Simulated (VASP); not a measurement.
**SiO2: single point with LDA**

The system is SiO2.

```
Si O
1.0
     4.20500    0.00000    0.00000
     0.00000    4.20500    0.00000
     0.00000    0.00000    2.53360
Si O
2 4
Cartesian
  2.1025 2.1025 1.2668
  0.0000 0.0000 0.0000
  2.9201 2.9201 0.0000
  0.8176 3.3874 1.2668
  1.2849 1.2849 0.0000
  3.3874 0.8176 1.2668
```

- Program: VASP 6.6.1
- Task: single point
- Functional: LDA
- Potentials or basis: VASP PAW LDA potentials, release 64 (Si, O_h)
- Cutoff: 1340 eV
- k mesh: 6 × 6 × 8
- Occupations: gaussian, width 0.05 eV
- Spin: no spin polarisation
- Dipole correction: no
- Further INCAR settings: ALGO = Normal; EDIFF = 1e-06; NBANDS = 25

```yaml
Pressure: 13.4 GPa
Largest_force: 0.092 eV/Å
Band_gap_on_the_k_mesh: 6.46 eV
```

Forces in eV/Å, atoms in the order of the input:
```
Si   0.000  0.000  0.000
Si   0.000  0.000  0.000
O   -0.065 -0.065  0.000
O   -0.065  0.065  0.000
O    0.065  0.065  0.000
O    0.065 -0.065  0.000
```

Stress tensor (GPa, compression positive):
```
 1.41  0.00  0.00
 0.00  1.41  0.00
 0.00  0.00 37.46
```

Levels at points of the mesh, in eV from the valence-band top:
| k point | band 13 | band 14 | band 15 | band 16 | band 17 | band 18 | band 19 | band 20 |
| --- | --- | --- | --- | --- | --- | --- | --- | --- |
| (0.00, 0.00, 0.00) | -2.21 | -0.97 | -0.97 | 0.00 | 6.46 | 7.61 | 9.50 | 9.50 |
| (0.50, 0.00, 0.00) | -2.46 | -2.46 | -1.17 | -1.17 | 8.68 | 8.68 | 9.91 | 9.91 |
| (0.50, 0.50, 0.00) | -2.65 | -2.65 | -2.62 | -2.62 | 8.32 | 8.32 | 10.87 | 10.87 |
| (0.00, 0.00, 0.50) | -3.12 | -3.12 | -2.84 | -2.84 | 9.32 | 9.32 | 12.53 | 12.53 |
| (0.50, 0.00, 0.50) | -2.49 | -2.49 | -1.86 | -1.86 | 8.87 | 8.87 | 9.65 | 9.65 |
| (0.50, 0.50, 0.50) | -1.96 | -1.96 | -1.64 | -1.64 | 7.31 | 7.31 | 10.90 | 10.90 |

Run time: 2.6 min on 1 thread of Intel(R) Xeon(R) Platinum 8488C (Sapphire Rapids), with other jobs on the host, peak memory 0.32 GiB.

Caveat: the stress differs along the axes, from 1 to 37 GPa. A k mesh can miss the band edges.
